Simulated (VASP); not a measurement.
Input of a VASP 6.6.1 run:

INCAR

```
SYSTEM = SrO
PREC = Accurate ; ENCUT = 600
EDIFF = 1E-8 ; ISMEAR = 0
SIGMA = 0.01 ; LREAL = .FALSE.
LASPH = .TRUE. ; NELM = 60
ALGO = Normal ; ISIF = 3
LWAVE = .FALSE. ; LCHARG = .FALSE.
GGA = PS ; IBRION = 6
NFREE = 2 ; POTIM = 0.015
NSW = 1
```

File KPOINTS:

```
Automatic mesh
0
G
  8 8 8
  0 0 0
```

File POSCAR:

```
SrO
1.0
    0.0000000000      2.5614442881      2.5614442881
    2.5614442881      0.0000000000      2.5614442881
    2.5614442881      2.5614442881      0.0000000000
Sr O
1 1
Direct
    0.5000000000      0.5000000000      0.5000000000
    0.0000000000      0.0000000000      0.0000000000
```

Potentials or basis: VASP PAW PBE potentials, release 64 (Sr_sv, O).

Run with:

```sh
$ cat potpaw_PBE.64/Sr_sv/POTCAR potpaw_PBE.64/O/POTCAR > POTCAR
$ mpirun -np 1 vasp_std > vasp.out
```

Question: Predict the elastic constants C11, C12, C44.

Answer: 191, 49, 55 GPa.

Question: Predict the Voigt bulk modulus.

Answer: 96 GPa.

Question: Predict the highest phonon frequency at Γ, LO-TO splitting left out.

Answer: 210 cm⁻¹.

Clamped-ion elastic tensor (GPa):
```
191  49  49   0   0   0
 49 191  49   0   0   0
 49  49 191   0   0   0
  0   0   0  55   0   0
  0   0   0   0  55   0
  0   0   0   0   0  55
```

Note on the elastic constants: the cell is under a pressure of 0.53 GPa, the mean of the first three numbers on OUTCAR's first "in kB" line. By convention, VASP's IBRION = 6 tables give the curvature of the energy in logarithmic strain, while the moduli and stability follow from the slopes of stress against strain. In a stressed cell the two differ by the pressure in the nine constants of the upper-left block (C11, C12, …, C33). So 0.53 GPa was added to those nine, and the others, such as C44, are unchanged.

Caveat: the PAW data sets were made with another functional, which shifts forces and pressure a little.

Time and hardware: the PBEsol elastic-constant run behind this (2 atoms in its input) took 5 min of wall time on one MPI rank of Intel Xeon 6975P-C (Granite Rapids). The host was shared, so the time is rough.
